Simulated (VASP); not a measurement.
# LiTmH4 (F-43m) in VASP: relaxation of cell and atoms with PBE

Aim: the relaxation of cell and atoms of LiTmH4 with PBE.

Program: VASP 6.6.1. These are calculated values, not measurements. Logs are shortened: lines on timing, memory, paths and dates and some standing lists are left out, and cuts for length are marked.

**1. The cell of the first run**

It takes space group F-43m (No. 216, cubic). The conventional cell has a = 6.424 Å, b = 6.424 Å, c = 6.424 Å, α = 90.00°, β = 90.00°, γ = 90.00°. Li (site symmetry -43m) has 12 H at 2.66 Å and 4 Tm at 2.78 Å within 3.5 Å. Tm (site symmetry -43m) has 12 H at 2.67 Å and 4 Li at 2.78 Å within 3.5 Å. H (site symmetry 3m) has 6 H at 2.25 to 2.30 Å and 3 Li at 2.66 Å and 3 Tm at 2.67 Å within 3.0 Å.

The cell was built from a structure type or drawn by symmetry, and may not be a known phase.

**2. Relaxation of cell and atoms, PBE**

File INCAR:

```
PREC = Accurate
ENCUT = 750
EDIFF = 1E-7
ISMEAR = 0
SIGMA = 0.15
LREAL = F
LASPH = T
NELM = 200
ALGO = Normal
ISIF = 3
LWAVE = F
LCHARG = F
GGA = PE
IBRION = 2
NSW = 36
EDIFFG = -0.08
GGA_COMPAT = F
NELMIN = 4
LMAXMIX = 6
```

File KPOINTS:

```
Automatic mesh
0
Gamma
  3 3 3
```

File POSCAR:

```
LiTmH4
1.0
    0.0000000000      3.2120547800      3.2120547800
    3.2120547800      0.0000000000      3.2120547800
    3.2120547800      3.2120547800      0.0000000000
Li Tm H
1 1 4
Direct
    0.0000000000      0.0000000000      0.0000000000
    0.2500000000      0.2500000000      0.2500000000
    0.1209380600      0.6263539800      0.6263539800
    0.6263539800      0.6263539800      0.6263539800
    0.6263539800      0.6263539800      0.1209380600
    0.6263539800      0.1209380600      0.6263539800
```

Potentials or basis: VASP PAW PBE potentials, release 64 (Li_sv, Tm_3, H), 4f in core.

Command:

```sh
$ cat potpaw_PBE.64/Li_sv/POTCAR potpaw_PBE.64/Tm_3/POTCAR potpaw_PBE.64/H/POTCAR > POTCAR
$ mpirun -np 1 vasp_std > vasp.out
```

OUTCAR:

```text
PREC = Accurate
   ENCUT = 750
   EDIFF = 1E-7
   ISMEAR = 0
   LREAL = F
   LASPH = T
   NELM = 200
   ISIF = 3
   GGA = PE
   IBRION = 2
   NSW = 36
   EDIFFG = -0.08
   NELMIN = 4

 ion  position               nearest neighbor table
   1  0.000  0.000  0.000-   2 2.78   2 2.78   2 2.78   2 2.78
   2  0.250  0.250  0.250-   1 2.78   1 2.78   1 2.78   1 2.78
   3  0.121  0.626  0.626-
   4  0.626  0.626  0.626-
   5  0.626  0.626  0.121-
   6  0.626  0.121  0.626-

  LATTYP: Found a face centered cubic cell.
 ALAT       =     6.4241095600

  Lattice vectors:

 A1 = (   0.0000000000,   3.2120547800,   3.2120547800)
 A2 = (   3.2120547800,   0.0000000000,   3.2120547800)
 A3 = (   3.2120547800,   3.2120547800,   0.0000000000)

Analysis of symmetry for initial positions (statically):
=====================================================================
 Subroutine PRICEL returns:
 Original cell was already a primitive cell.

 Routine SETGRP: Setting up the symmetry group for a
 face centered cubic supercell.

 Subroutine GETGRP returns: Found 24 space group operations
 (whereof 24 operations were pure point group operations)
 out of a pool of 48 trial point group operations.

The static configuration has the point symmetry T_d .

Analysis of symmetry for dynamics (positions and initial velocities):
=====================================================================
 Subroutine PRICEL returns:
 Original cell was already a primitive cell.

 Routine SETGRP: Setting up the symmetry group for a
 face centered cubic supercell.

 Subroutine GETGRP returns: Found 24 space group operations
 (whereof 24 operations were pure point group operations)
 out of a pool of 48 trial point group operations.

The dynamic configuration has the point symmetry T_d .

 Subroutine INISYM returns: Found 24 space group operations
 (whereof 24 operations are pure point group operations),
 and found     1 'primitive' translations

----------------------------------------------------------------------------------------

                                     Primitive cell

  volume of cell :      66.2794

  direct lattice vectors                    reciprocal lattice vectors
     0.000000000  3.212054780  3.212054780    -0.155663597  0.155663597  0.155663597
     3.212054780  0.000000000  3.212054780     0.155663597 -0.155663597  0.155663597
     3.212054780  3.212054780  0.000000000     0.155663597  0.155663597 -0.155663597

  length of vectors
     4.542531433  4.542531433  4.542531433     0.269617258  0.269617258  0.269617258

  position of ions in fractional coordinates (direct lattice)
     0.000000000  0.000000000  0.000000000
     0.250000000  0.250000000  0.250000000
     0.120938060  0.626353980  0.626353980
     0.626353980  0.626353980  0.626353980
     0.626353980  0.626353980  0.120938060
     0.626353980  0.120938060  0.626353980

  ion indices of the primitive-cell ions
   primitive index   ion index
                 1           1
                 2           2
                 3           3
                 4           4
                 5           5
                 6           6

----------------------------------------------------------------------------------------

 KPOINTS: Automatic mesh

Automatic generation of k-mesh.
 Grid dimensions read from file:
 generate k-points for:    3    3    3

 Generating k-lattice:

  Cartesian coordinates                     Fractional coordinates (reciprocal lattice)
    -0.051887866  0.051887866  0.051887866     0.333333333  0.000000000  0.000000000
     0.051887866 -0.051887866  0.051887866     0.000000000  0.333333333  0.000000000
     0.051887866  0.051887866 -0.051887866     0.000000000  0.000000000  0.333333333

  Length of vectors
     0.089872419  0.089872419  0.089872419

  Shift w.r.t. Gamma in fractional coordinates (k-lattice)
     0.000000000  0.000000000  0.000000000

 Subroutine IBZKPT returns following result:
 ===========================================

 Found      4 irreducible k-points:

 Following reciprocal coordinates:
            Coordinates               Weight
  0.000000  0.000000  0.000000      1.000000
  0.333333  0.000000  0.000000      8.000000
  0.333333  0.333333  0.000000      6.000000
 -0.333333  0.333333  0.000000     12.000000
   k-points           NKPTS =      4   k-points in BZ     NKDIM =      4   number of bands    NBANDS=     12
   number of dos      NEDOS =    301   number of ions     NIONS =      6
   total plane-waves  NPLWV =  74088
   dimension x,y,z NGX =    42 NGY =   42 NGZ =   42
   dimension x,y,z NGXF=    84 NGYF=   84 NGZF=   84
   ions per type =               1   1   4
   NGX,Y,Z   is equivalent  to a cutoff of  15.37, 15.37, 15.37 a.u.
   NGXF,Y,Z  is equivalent  to a cutoff of  30.74, 30.74, 30.74 a.u.
 SYSTEM =  unknown system
   PREC   = accura    normal or accurate (medium, high low for compatibility)
   ISTART =      0    job   : 0-new  1-cont  2-samecut
   ICHARG =      2    charge: 1-file 2-atom 10-const
   ISPIN  =      1    spin polarized calculation?
   LNONCOLLINEAR =      F non collinear calculations
   LSORBIT =      F    spin-orbit coupling
   LASPH  =      T    aspherical Exc in radial PAW
   ENCUT  =  750.0 eV  55.12 Ry    7.42 a.u.  10.14 10.14 10.14*2*pi/ulx,y,z
   NELM   =    200;   NELMIN=  4; NELMDL= -5     # of ELM steps
   EDIFF  = 0.1E-06   stopping-criterion for ELM
   LREAL  =      F    real-space projection
   EDIFFG = -.8E-01   stopping-criterion for IOM
   NSW    =     36    number of steps for IOM
   IBRION =      2    ionic relax: 0-MD 1-quasi-New 2-CG
   NFREE  =      1    steps in history (QN), initial steepest desc. (CG)
   ISIF   =      3    stress and relaxation
   ISYM   =      2    0-nonsym 1-usesym 2-fastsym
   POTIM  = 0.5000    time-step for ionic-motion
   TEBEG  =    0.0;   TEEND  =   0.0 temperature during run
   PSTRESS=    0.0 pullay stress
   NELECT =      16.0000    total number of electrons
   NUPDOWN=      -1.0000    fix difference up-down
   EMIN   =  10.00;   EMAX   =-10.00  energy-range for DOS
   EFERMI =   0.00;   METHOD = LEGACY
   ISMEAR =     0;   SIGMA  =   0.15  broadening in eV -4-tet -1-fermi 0-gaus
   EFERMI_NEDOS =   21; number of points for ismear=-14 and -15
   IALGO  =     38    algorithm
   IMIX   =      4    mixing-type and parameters
     AMIX     =   0.40;   BMIX     =  1.00
     AMIX_MAG =   1.60;   BMIX_MAG =  1.00
  volume/ion in A,a.u.               =      11.05        74.55
  Fermi-wavevector in a.u.,A,eV,Ry     =   1.019347  1.926286 14.137372  1.039068
  Thomas-Fermi vector in A             =   2.152855
   LORBIT       =      0    0 simple, 1 ext, 2 COOP (PROOUT), +10 PAW based schemes
   GGA     = PE    functional components
   LHFCALC =     F    Hartree Fock is set to
   AEXX    =    0.0000 exact exchange contribution
   IVDW    =     0    specifies the selected vdW correction
   LEPSILON=     F    determine dielectric tensor
   LRPA    =     F    only Hartree local field effects (RPA)
 conjugate gradient relaxation of ions
 non-spin polarized calculation
 Gauss-broadening in eV      SIGMA  =   0.15
  energy-cutoff  :      750.00
  volume of cell :       66.28
 maximum number of plane-waves:      3119
 NGX is ok and might be reduce to    42
   NGX = 21   NGY = 21   NGZ = 21

--------------------------------------- Ionic step        1  -------------------------------------------

 number of electron      16.0000001 magnetization

 Free energy of the ion-electron system (eV)
  ---------------------------------------------------
  ext. energy  EPLUGINS =         0.00000000
  ---------------------------------------------------
  free energy    TOTEN  =       -17.44536183 eV

  energy without entropy =      -17.44531335  energy(sigma->0) =      -17.44533759

------------------------ aborting loop because EDIFF is reached ----------------------------------------

  FORCE on cell =-STRESS in cart. coord.  units (eV):
  Direction    XX          YY          ZZ          XY          YZ          ZX
  --------------------------------------------------------------------------------------
  -------------------------------------------------------------------------------------
  Total       -4.7211725     -4.7211725     -4.7211725     -0.0000000      0.0000000     -0.0000000
  in kB     -114.1252183   -114.1252183   -114.1252183     -0.0000000      0.0000000     -0.0000000
  external PRESSURE =    -114.1252183 kB  Pullay stress =       0.0000000 kB
[... 239 lines left out ...]
  energy  without entropy=      -18.1760379907  energy(sigma->0) =      -18.17603833

--------------------------------------- Ionic step        4  -------------------------------------------

 number of electron      15.9999998 magnetization

 Free energy of the ion-electron system (eV)
  ---------------------------------------------------
  ext. energy  EPLUGINS =         0.00000000
  ---------------------------------------------------
  free energy    TOTEN  =       -18.19557168 eV

  energy without entropy =      -18.19557132  energy(sigma->0) =      -18.19557150

 E-fermi :   2.1962     XC(G=0): -10.1592

 val. band max:        1.6712243222   @ k =   0.3333   0.3333   0.0000
 cond. band min:       2.7066133956   @ k =   0.3333   0.3333   0.0000
 fundamental gap:      1.0353890734
 Fermi energy:         2.1961787779

 k-point     1 :       0.0000    0.0000    0.0000
  band No.  band energies     occupation
      1     -44.9147      2.00000
      2     -22.6337      2.00000
      3     -22.6337      2.00000
      4     -22.6337      2.00000
      5      -6.0657      2.00000
      6       1.5661      2.00000
      7       1.5661      2.00000
      8       1.5661      2.00000
      9       5.2411      0.00000
     10       5.2411      0.00000
     11       5.3700      0.00000
     12       5.3700      0.00000
[... 76 lines left out ...]
  FREE ENERGIE OF THE ION-ELECTRON SYSTEM (eV)
  ---------------------------------------------------
  free  energy   TOTEN  =       -18.1955716791 eV

  energy  without entropy=      -18.1955713226  energy(sigma->0) =      -18.19557150

 reached required accuracy - stopping structural energy minimisation
```

Run time: 71 s. Hardware: 1 thread of Intel Xeon Platinum 8488C (Sapphire Rapids), shared host; peak memory 0.29 GiB.

What came out:

* Free energy: -18.1956 eV
* Relaxed volume: 8.18 Å³/atom
* Relaxed cell: a = 4.110 Å, b = 4.110 Å, c = 4.110 Å, α = 60.00°, β = 60.00°, γ = 60.00°
* Space group after relaxing (to 0.1 Å): F-43m (No. 216)
* Energy gained by relaxing: 125.0 meV/atom
* Ionic steps: 4
* Pressure after relaxing: 0.6 GPa
* Largest force after relaxing: 0.042 eV/Å
* Band gap on the k mesh: 1.04 eV

Forces on the atoms (eV/Å):
```
Li   0.000  0.000  0.000
Tm   0.000  0.000  0.000
H   -0.024  0.024  0.024
H   -0.024 -0.024 -0.024
H    0.024  0.024 -0.024
H    0.024 -0.024  0.024
```

Step by step:
```
step  energy change (eV)  largest force (eV/Å)  pressure (GPa)  volume (Å³)
   1              0.0000                0.1619          -11.41        66.28
   2             -0.4622                0.1257           -8.44        59.01
   3             -0.7307                0.0700           -2.70        51.80
   4             -0.7502                0.0419            0.60        49.11
```

Final structure:
```cif
data_structure
_symmetry_space_group_name_H-M 'P 1'
_symmetry_Int_Tables_number 1
_cell_length_a 4.1105
_cell_length_b 4.1105
_cell_length_c 4.1105
_cell_angle_alpha 60.000
_cell_angle_beta 60.000
_cell_angle_gamma 60.000
_cell_volume 49.11
loop_
_atom_site_label
_atom_site_type_symbol
_atom_site_fract_x
_atom_site_fract_y
_atom_site_fract_z
_atom_site_occupancy
Li1 Li 0.00000 0.00000 0.00000 1
Tm1 Tm 0.25000 0.25000 0.25000 1
H1 H 0.12638 0.62454 0.62454 1
H2 H 0.62454 0.62454 0.62454 1
H3 H 0.62454 0.62454 0.12638 1
H4 H 0.62454 0.12638 0.62454 1
```

Caveat: the k points lie up to 0.62 Å⁻¹ apart in the final cell; the volume moved by over 15 % at a fixed basis, so the end points are rough; spin-orbit coupling is left out, which moves the levels of the heavy elements; an odd mesh through Γ misses points on the zone boundary, where band edges can lie; the 4f electrons are frozen in the core, so they carry no moment and show no levels; the relaxation stopped at a loose force limit of 0.08 eV/Å, so its end isn't a converged minimum.
